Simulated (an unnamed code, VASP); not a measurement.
**F in VASP and in the unnamed code**

POSCAR

```
F
1.0
    2.4433477453     -1.6200563013      0.1020778207
    2.4433477453      1.6200563013      0.1020778207
   -0.2930292759      0.0000000000      6.4352501714
F
4
Direct
    0.5975522268      0.9025922744      0.5970965154
    0.0974077256      0.4024477732      0.9029034846
    0.4024477732      0.0974077256      0.4029034846
    0.9025922744      0.5975522268      0.0970965154
```

Contents of INCAR.step1:

```
SYSTEM = F
PREC = Accurate
ENCUT = 520
ISMEAR = 0
SIGMA = 0.01
LREAL = .FALSE.
LASPH = .TRUE.
NELM = 80
NBANDS = 22
GGA = PE
ALGO = Normal
EDIFF = 1E-4
LWAVE = .TRUE.
LCHARG = .FALSE.
```

File INCAR.step2:

```
SYSTEM = F
PREC = Accurate
ENCUT = 520
EDIFF = 1E-6
ISMEAR = 0
SIGMA = 0.01
LREAL = .FALSE.
LASPH = .TRUE.
NELM = 80
ALGO = Normal
ISIF = 2
LWAVE = .FALSE.
LCHARG = .FALSE.
METAGGA = R2SCAN
LMIXTAU = .TRUE.
NBANDS = 22
ISTART = 1
```

File KPOINTS:

```
regular mesh
0
G
  10 10 4
  0 0 0
```

Input for the unnamed code:

```yaml
crystal:
  lattice:
    - [2.4433477453, -1.6200563013, 0.1020778207]
    - [2.4433477453, 1.6200563013, 0.1020778207]
    - [-0.2930292759, 0.0, 6.4352501714]
  atoms:
    - { symbol: F, position: [0.5975522268, 0.9025922744, 0.5970965154] }
    - { symbol: F, position: [0.0974077256, 0.4024477732, 0.9029034846] }
    - { symbol: F, position: [0.4024477732, 0.0974077256, 0.4029034846] }
    - { symbol: F, position: [0.9025922744, 0.5975522268, 0.0970965154] }
kpoints:
  mp_grid: { grid: [10, 10, 4] }
  band_path:
    path:
      - [0.0, 0.0, 0.0]
      - [-0.3597181349, 0.3597181349, 0.0]
      - [-0.6402818651, -0.3597181349, 0.0]
      - [-0.5, -0.5, 0.0]
      - [-0.5, -0.5, 0.5]
      - [-0.6405942499, -0.3594057501, 0.5]
      - [-0.3594057501, 0.3594057501, 0.5]
      - [0.0, 0.0, 0.5]
      - [-0.5, 0.0, 0.5]
      - [0.0, 0.0, -0.010417]
    npoints: 1
hamiltonian:
  xc: r2scan
scf:
  occupations: { method: fixed }
  n_extra_bands: 5
output:
  forces: true
  stress: true
  eigenvalues: true
```

Change from the starting cell: hydrostatic strain -0.6%.

Alike in both runs: task single point; functional r2SCAN; k mesh 10 × 10 × 4; no spin polarisation.

```csv
,VASP,unnamed code
version,VASP 6.6.1,unnamed code
potentials or method,"VASP PAW PBE potentials, release 64 (F)","plane waves, PAW"
plane-wave cutoff (eV),520,500
occupations,"gaussian, width 0.01 eV",fixed
valence electrons in the cell,28,28
```

```csv
,VASP,unnamed code,unnamed code less VASP
gap on the k mesh at the Fermi level (eV),3.74,3.83,+0.088
pressure (GPa),1.9,1.0,-0.91
"traceless stress, the component that is largest in VASP (GPa)",2.23,-0.09,-2.317
rms of the force components (eV/Å),0.315,0.019,-0.2965
```

VASP's potentials were made for PBE, not for r2SCAN. Atom by atom the forces differ by 0.334 eV/Å (rms over components).

Run times:

- unnamed code: 2.6 s of wall time on 4 threads of an Intel Xeon Platinum 8488C (Sapphire Rapids), started by `dft run input.yaml --threads 4 --pin off --max-ram 4608MiB --backend cpu --events-out ev --progress --plain --runs-dir out`.

Each time is that of a single run on a shared host, so it is rough. A run may also have computed things that aren't shown. The unnamed code was a development build. These times show the scale of the cost.
